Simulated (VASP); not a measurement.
# Co (Fm-3m) in VASP: further runs, part 2 of 2

VASP 6.6.1. The steps go on from the part before.

## Step 5: Single point, LDA (volume scaled by 1.12)

File INCAR:

```
PREC = Accurate
ENCUT = 520
EDIFF = 1E-6
ISMEAR = -1
SIGMA = 0.1
LREAL = F
LASPH = T
NELM = 100
ALGO = Normal
ISIF = 2
LWAVE = F
LCHARG = F
GGA = CA
NBANDS = 10
```

File KPOINTS:

```
regular mesh
0
Gamma
  18 18 18
```

File POSCAR:

```
Co
1.0
    0.0000000000      1.7525806175      1.7525806175
    1.7525806175      0.0000000000      1.7525806175
    1.7525806175      1.7525806175      0.0000000000
Co
1
Direct
    0.0000000000      0.0000000000      0.0000000000
```

Potentials or basis: VASP PAW LDA potentials, release 64 (Co).

Launch:

```bash
$ cat potpaw_LDA.64/Co/POTCAR > POTCAR
$ mpirun -np 1 vasp_std > vasp.out
```

OUTCAR:

```text
PREC = Accurate
   ENCUT = 520
   EDIFF = 1E-6
   ISMEAR = -1
   LREAL = F
   LASPH = T
   NELM = 100
   ISIF = 2
   GGA = CA

 ion  position               nearest neighbor table
   1  0.000  0.000  0.000-

  LATTYP: Found a face centered cubic cell.
 ALAT       =     3.5051612350

  Lattice vectors:

 A1 = (   0.0000000000,   1.7525806175,   1.7525806175)
 A2 = (   1.7525806175,   0.0000000000,   1.7525806175)
 A3 = (   1.7525806175,   1.7525806175,   0.0000000000)

Analysis of symmetry for initial positions (statically):
=====================================================================
 Subroutine PRICEL returns:
 Original cell was already a primitive cell.

 Routine SETGRP: Setting up the symmetry group for a
 face centered cubic supercell.

 Subroutine GETGRP returns: Found 48 space group operations
 (whereof 48 operations were pure point group operations)
 out of a pool of 48 trial point group operations.

The static configuration has the point symmetry O_h .

Analysis of symmetry for dynamics (positions and initial velocities):
=====================================================================
 Subroutine PRICEL returns:
 Original cell was already a primitive cell.

 Routine SETGRP: Setting up the symmetry group for a
 face centered cubic supercell.

 Subroutine GETGRP returns: Found 48 space group operations
 (whereof 48 operations were pure point group operations)
 out of a pool of 48 trial point group operations.

The dynamic configuration has the point symmetry O_h .

 Subroutine INISYM returns: Found 48 space group operations
 (whereof 48 operations are pure point group operations),
 and found     1 'primitive' translations

----------------------------------------------------------------------------------------

                                     Primitive cell

  volume of cell :      10.7662

  direct lattice vectors                    reciprocal lattice vectors
     0.000000000  1.752580618  1.752580618    -0.285293581  0.285293581  0.285293581
     1.752580618  0.000000000  1.752580618     0.285293581 -0.285293581  0.285293581
     1.752580618  1.752580618  0.000000000     0.285293581  0.285293581 -0.285293581

  length of vectors
     2.478523278  2.478523278  2.478523278     0.494142977  0.494142977  0.494142977

  position of ions in fractional coordinates (direct lattice)
     0.000000000  0.000000000  0.000000000

  ion indices of the primitive-cell ions
   primitive index   ion index
                 1           1

----------------------------------------------------------------------------------------

 KPOINTS: regular mesh

Automatic generation of k-mesh.
 Grid dimensions read from file:
 generate k-points for:   18   18   18

 Generating k-lattice:

  Cartesian coordinates                     Fractional coordinates (reciprocal lattice)
    -0.015849643  0.015849643  0.015849643     0.055555556  0.000000000  0.000000000
     0.015849643 -0.015849643  0.015849643     0.000000000  0.055555556  0.000000000
     0.015849643  0.015849643 -0.015849643     0.000000000  0.000000000  0.055555556

  Length of vectors
     0.027452388  0.027452388  0.027452388

  Shift w.r.t. Gamma in fractional coordinates (k-lattice)
     0.000000000  0.000000000  0.000000000

 Subroutine IBZKPT returns following result:
 ===========================================

 Found    195 irreducible k-points:

 Following reciprocal coordinates:
            Coordinates               Weight
  0.000000  0.000000  0.000000      1.000000
  0.055556  0.000000  0.000000      8.000000
  0.111111  0.000000  0.000000      8.000000
  0.166667  0.000000  0.000000      8.000000
  0.222222  0.000000  0.000000      8.000000
  0.277778  0.000000  0.000000      8.000000
[... 16 lines left out ...]
 -0.277778  0.055556  0.000000     24.000000
 -0.222222  0.055556  0.000000     24.000000
 [... further k-points ...]
   k-points           NKPTS =    195   k-points in BZ     NKDIM =    195   number of bands    NBANDS=     10
   number of dos      NEDOS =    301   number of ions     NIONS =      1
   total plane-waves  NPLWV =   5832
   dimension x,y,z NGX =    18 NGY =   18 NGZ =   18
   dimension x,y,z NGXF=    36 NGYF=   36 NGZF=   36
   ions per type =               1
   NGX,Y,Z   is equivalent  to a cutoff of  12.07, 12.07, 12.07 a.u.
   NGXF,Y,Z  is equivalent  to a cutoff of  24.15, 24.15, 24.15 a.u.
 SYSTEM =  unknown system
   PREC   = accura    normal or accurate (medium, high low for compatibility)
   ISTART =      0    job   : 0-new  1-cont  2-samecut
   ICHARG =      2    charge: 1-file 2-atom 10-const
   ISPIN  =      1    spin polarized calculation?
   LNONCOLLINEAR =      F non collinear calculations
   LSORBIT =      F    spin-orbit coupling
   LASPH  =      T    aspherical Exc in radial PAW
   ENCUT  =  520.0 eV  38.22 Ry    6.18 a.u.   4.61  4.61  4.61*2*pi/ulx,y,z
   NELM   =    100;   NELMIN=  2; NELMDL= -5     # of ELM steps
   EDIFF  = 0.1E-05   stopping-criterion for ELM
   LREAL  =      F    real-space projection
   EDIFFG = 0.1E-04   stopping-criterion for IOM
   NSW    =      0    number of steps for IOM
   IBRION =     -1    ionic relax: 0-MD 1-quasi-New 2-CG
   NFREE  =      0    steps in history (QN), initial steepest desc. (CG)
   ISIF   =      2    stress and relaxation
   ISYM   =      2    0-nonsym 1-usesym 2-fastsym
   POTIM  = 0.5000    time-step for ionic-motion
   TEBEG  =    0.0;   TEEND  =   0.0 temperature during run
   PSTRESS=    0.0 pullay stress
   NELECT =       9.0000    total number of electrons
   NUPDOWN=      -1.0000    fix difference up-down
   EMIN   =  10.00;   EMAX   =-10.00  energy-range for DOS
   EFERMI =   0.00;   METHOD = LEGACY
   ISMEAR =    -1;   SIGMA  =   0.10  broadening in eV -4-tet -1-fermi 0-gaus
   EFERMI_NEDOS =   21; number of points for ismear=-14 and -15
   IALGO  =     38    algorithm
   IMIX   =      4    mixing-type and parameters
     AMIX     =   0.40;   BMIX     =  1.00
     AMIX_MAG =   1.60;   BMIX_MAG =  1.00
  volume/ion in A,a.u.               =      10.77        72.65
  Fermi-wavevector in a.u.,A,eV,Ry     =   1.542177  2.914293 32.358887  2.378311
  Thomas-Fermi vector in A             =   2.648019
   LORBIT       =      0    0 simple, 1 ext, 2 COOP (PROOUT), +10 PAW based schemes
   GGA     = CA    functional components
   LHFCALC =     F    Hartree Fock is set to
   AEXX    =    0.0000 exact exchange contribution
   IVDW    =     0    specifies the selected vdW correction
   LEPSILON=     F    determine dielectric tensor
   LRPA    =     F    only Hartree local field effects (RPA)
 non-spin polarized calculation
  energy-cutoff  :      520.00
  volume of cell :       10.77
 maximum number of plane-waves:       303
   NGX =  9   NGY =  9   NGZ =  9

 number of electron       8.9999997 magnetization

 Free energy of the ion-electron system (eV)
  ---------------------------------------------------
  ext. energy  EPLUGINS =         0.00000000
  ---------------------------------------------------
  free energy    TOTEN  =        -7.98087514 eV

  energy without entropy =       -7.89945083  energy(sigma->0) =       -7.94016298

 E-fermi :   9.9120     XC(G=0): -13.7992

 val. band max:        9.9091740868   @ k =  -0.3333   0.3333   0.0000
 cond. band min:       9.9170989312   @ k =  -0.3889   0.5000   0.1111
 fundamental gap:      0.0079248445
 Fermi energy:         9.9120300637

 k-point     1 :       0.0000    0.0000    0.0000
  band No.  band energies     occupation
      1       1.1436      2.00000
      2       8.0929      2.00000
      3       8.0929      2.00000
      4       8.0929      2.00000
      5       9.3967      1.98850
      6       9.3967      1.98850
      7      33.1772      0.00000
      8      37.7083      0.00000
      9      37.7083      0.00000
     10      37.7083      0.00000

 k-point     2 :       0.0556    0.0000    0.0000
  band No.  band energies     occupation
      1       1.2675      2.00000
      2       8.0539      2.00000
      3       8.1247      2.00000
      4       8.1247      2.00000
      5       9.3822      1.99005
      6       9.3822      1.99005
      7      32.9464      0.00000
      8      36.2000      0.00000
      9      37.5002      0.00000
     10      37.5002      0.00000
[... 274 lines left out ...]
 k-point    24 :      -0.2222    0.0556    0.0000
  band No.  band energies     occupation
      1       3.3556      2.00000
      2       7.6195      2.00000
      3       8.3300      2.00000
      4       8.3910      2.00000
      5       9.2931      1.99590
      6       9.6695      1.83742
      7      25.6285      0.00000
      8      32.2340      0.00000
      9      35.5462      0.00000
     10      37.9728      0.00000

 [... further k-points ...]

------------------------ aborting loop because EDIFF is reached ----------------------------------------

  FORCE on cell =-STRESS in cart. coord.  units (eV):
  Direction    XX          YY          ZZ          XY          YZ          ZX
  --------------------------------------------------------------------------------------
  -------------------------------------------------------------------------------------
  Total       -1.8282499     -1.8282499     -1.8282499      0.0000000      0.0000000      0.0000000
  in kB     -272.0709281   -272.0709281   -272.0709281      0.0000000      0.0000000      0.0000000
  external PRESSURE =    -272.0709281 kB  Pullay stress =       0.0000000 kB

 VOLUME and BASIS-vectors are now :
 -----------------------------------------------------------------------------
  energy-cutoff  :      520.00
  volume of cell :       10.77
      direct lattice vectors                 reciprocal lattice vectors
     0.000000000  1.752580618  1.752580618    -0.285293581  0.285293581  0.285293581
     1.752580618  0.000000000  1.752580618     0.285293581 -0.285293581  0.285293581
     1.752580618  1.752580618  0.000000000     0.285293581  0.285293581 -0.285293581

 POSITION                                       TOTAL-FORCE (eV/Angst)
 -----------------------------------------------------------------------------------
      0.00000      0.00000      0.00000         0.000000      0.000000      0.000000
 -----------------------------------------------------------------------------------
    total drift:                                0.000000     -0.000000     -0.000000

  FREE ENERGIE OF THE ION-ELECTRON SYSTEM (eV)
  ---------------------------------------------------
  free  energy   TOTEN  =        -7.9808751390 eV

  energy  without entropy=       -7.8994508302  energy(sigma->0) =       -7.94016298
```

OSZICAR:

```text
N       E                     dE             d eps       ncg     rms          rms(c)
DAV:   1     0.213461485977E+02    0.21346E+02   -0.40828E+03  3980   0.107E+03
DAV:   2    -0.865826320944E+01   -0.30004E+02   -0.28712E+02  3980   0.152E+02
DAV:   3    -0.937959825923E+01   -0.72134E+00   -0.71439E+00  4356   0.297E+01
DAV:   4    -0.938886564633E+01   -0.92674E-02   -0.92642E-02  4546   0.298E+00
DAV:   5    -0.938912876058E+01   -0.26311E-03   -0.26311E-03  4612   0.450E-01    0.104E+01
DAV:   6    -0.830381715280E+01    0.10853E+01   -0.17951E+01  4268   0.628E+01    0.452E+00
DAV:   7    -0.800295538511E+01    0.30086E+00   -0.24691E+00  4300   0.221E+01    0.113E+00
DAV:   8    -0.798489404820E+01    0.18061E-01   -0.23007E-02  5736   0.151E+00    0.405E-01
DAV:   9    -0.798090248996E+01    0.39916E-02   -0.34025E-03  5804   0.408E-01    0.626E-02
DAV:  10    -0.798087103939E+01    0.31451E-04   -0.47409E-05  5488   0.545E-02    0.467E-02
DAV:  11    -0.798087516296E+01   -0.41236E-05   -0.29104E-06  2930   0.130E-02    0.216E-03
DAV:  12    -0.798087513901E+01    0.23947E-07   -0.20711E-07  2046   0.426E-03
   1 F= -.79808751E+01 E0= -.79401630E+01  d E =-.814243E-01
```

Run time: 11 s. Hardware: 1 thread of Intel Xeon Platinum 8375C at 2.90GHz (Ice Lake), shared host; peak memory 0.13 GiB.

Results:

- Free energy: -7.9809 eV
- Pressure: -27.2 GPa

Caveat: the run has no spin polarisation. Spin polarisation is off, so any magnetic state and its effect on volume and gap are missing.

## Step 6: Overview

| cell | gap on the mesh (eV) | pressure (GPa) |
| --- | --- | --- |
| a = 2.387 Å, angles 60.0°, 1 atom | none | -0.9 |
| a = 2.418 Å, angles 60.0°, 1 atom | none | -11.8 |
| a = 2.449 Å, angles 60.0°, 1 atom | none | -20.4 |
| a = 2.479 Å, angles 60.0°, 1 atom | none | -27.2 |

Alike in all rows: task single point; level LDA; potentials or basis VASP PAW LDA potentials, release 64 (Co); no spin polarisation; k mesh 18 × 18 × 18; cutoff (eV) 520; smearing fermi-dirac 0.1 eV.

Caveats: the run has no spin polarisation.

Absolute energies hang on the potentials; compare differences alone.
